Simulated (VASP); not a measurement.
Wanted: the native input for a VASP 6.6.1 run.

| Property | Result |
| --- | --- |
| Task | single point |
| Functional | PBE |
| Potentials or basis | VASP PAW PBE potentials, release 64 (Ti_sv, N) |
| Cutoff | 520 eV |
| k mesh | 9 × 6 × 1 |
| Occupations | gaussian, width 0.1 eV |
| Spin | no spin polarisation |
| Dipole correction | yes |
| Further INCAR settings | ALGO = Normal; EDIFF = 1e-06; NBANDS = 48; NELMDL = -8 |

The structure of Ti6N lies in POSCAR:

```
Ti6N
1.0
    2.8319727861      0.0000000000      0.0000000000
    0.0000000000      4.5793473381      0.0000000000
    0.0000000000      0.0000000000     22.0506909470
Ti N
6 1
Direct
    0.5000000000      0.0000000000      0.1814002114
    0.0000000000      0.5000000000      0.2413504285
    0.5000000000      0.0000000000      0.3013006456
    0.5000000000      0.5000000000      0.3625816207
    0.0000000000      0.0000000000      0.4208167767
    0.5000000000      0.5000000000      0.4784743921
    0.6666666667      0.7500000000      0.5259974740
```

The input as run:

INCAR

```
SYSTEM = Ti6N
ALGO     = Normal         ! electronic algorithm
DIPOL    = 0.5 0.5 0.359
EDIFF    = 1E-6           ! SCF threshold, eV
ENCUT    = 520            ! plane-wave cutoff, eV
GGA      = PE             ! functional
GGA_COMPAT= .FALSE.      
IDIPOL   = 3            
ISIF     = 2              ! what is computed and relaxed
ISMEAR   = 0              ! smearing method
LASPH    = .TRUE.         ! aspherical terms in the spheres
LCHARG   = .FALSE.        ! write CHGCAR
LDIPOL   = .TRUE.       
LREAL    = .FALSE.        ! projectors in reciprocal space
LWAVE    = .FALSE.        ! write WAVECAR
NBANDS   = 48             ! bands
NELM     = 120            ! most SCF steps
NELMDL   = -8           
PREC     = Accurate       ! precision mode
SIGMA    = 0.1            ! smearing width, eV
```

KPOINTS

```
k-points
0
G
  9 6 1
  0 0 0
```

Potentials or basis: VASP PAW PBE potentials, release 64 (Ti_sv, N).

Run with:

```console
$ cat potpaw_PBE.64/Ti_sv/POTCAR potpaw_PBE.64/N/POTCAR > POTCAR
$ mpirun -np 1 vasp_std > vasp.out
```

It gave:

- Largest force: 3.618 eV/Å
- Band gap on the k mesh: zero (an odd number of electrons rules out a gap without spin polarisation)

Wall time 19 min on 1 thread of Oxide Virtual Turin-like Processor, with other jobs on the host, peak memory 0.5 GiB.
